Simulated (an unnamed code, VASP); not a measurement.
# One calculation of Cd, two programs

INCAR

```
SYSTEM = Cd
PREC = Accurate ; ENCUT = 600
EDIFF = 1E-6 ; ISMEAR = 0
SIGMA = 0.1 ; LREAL = .FALSE.
LASPH = .TRUE. ; NELM = 100
ALGO = Normal ; ISIF = 3
LWAVE = .FALSE. ; LCHARG = .FALSE.
GGA = PE ; IBRION = 2
NSW = 90 ; EDIFFG = -0.04
```

Contents of KPOINTS:

```
Automatic mesh
0
G
  6 6 4
  0 0 0
```

The input POSCAR:

```
Cd
1.0
    4.0674283230      0.0000000000      0.0000000000
   -2.0337141616      3.5224962558      0.0000000000
    0.0000000000      0.0000000000      4.6146335891
Cd
3
Direct
    0.2254000000      0.0000000000      0.3333333333
    0.0000000000      0.2254000000      0.6666666667
    0.7746000000      0.7746000000      0.0000000000
```

Input for the unnamed code:

```yaml
crystal:
  lattice:
    - [4.067428323, 0.0, 0.0]
    - [-2.0337141616, 3.5224962558, 0.0]
    - [0.0, 0.0, 4.6146335891]
  atoms:
    - { symbol: Cd, position: [0.2254, 0.0, 0.3333333333] }
    - { symbol: Cd, position: [0.0, 0.2254, 0.6666666667] }
    - { symbol: Cd, position: [0.7746, 0.7746, 0.0] }
basis:
  ecutwfc: 420
kpoints:
  mp_grid: { grid: [6, 6, 4] }
hamiltonian:
  xc: pbe
scf:
  occupations: { method: gaussian, width: 0.1 }
  lower_state_search: "off"
output:
  forces: true
  stress: true
  eigenvalues: true
relax:
  adjacent_minimum: "off"
  f_tol: 0.04
  max_steps: 70
  cell: { stress_tol: 0.4 }
```

Alike in both runs: task relaxation of cell and atoms; functional PBE; k mesh 6 × 6 × 4; occupations gaussian, width 0.1 eV; no spin polarisation.

```csv
,VASP,unnamed code
version,VASP 6.6.1,unnamed code
potentials or method,"VASP PAW PBE potentials, release 64 (Cd), cutoff 600 eV","scalar-relativistic, plane waves, PAW"
valence electrons in the cell,36,60
```

|  | VASP | unnamed code | unnamed code less VASP |
| --- | --- | --- | --- |
| gap on the k mesh at the Fermi level, each at its own relaxed structure (eV) | none | none | - |
| relaxed volume (Å³/atom) | 26.76 | 25.73 | -1.037 |
| relaxed cell length with the largest relative difference (Å) | 5.676 | 4.489 | -1.1865 |

A gap of «none» marks a metal or a gap that the smearing closes. One of these differences is far larger than is usual between the two programs; its cause wasn't traced. VASP's potentials hold 36 valence electrons a cell and the unnamed code's 60, so a difference there can come from the potentials and not from the codes.

Noted on VASP's run: the volume moved by over 15 %.
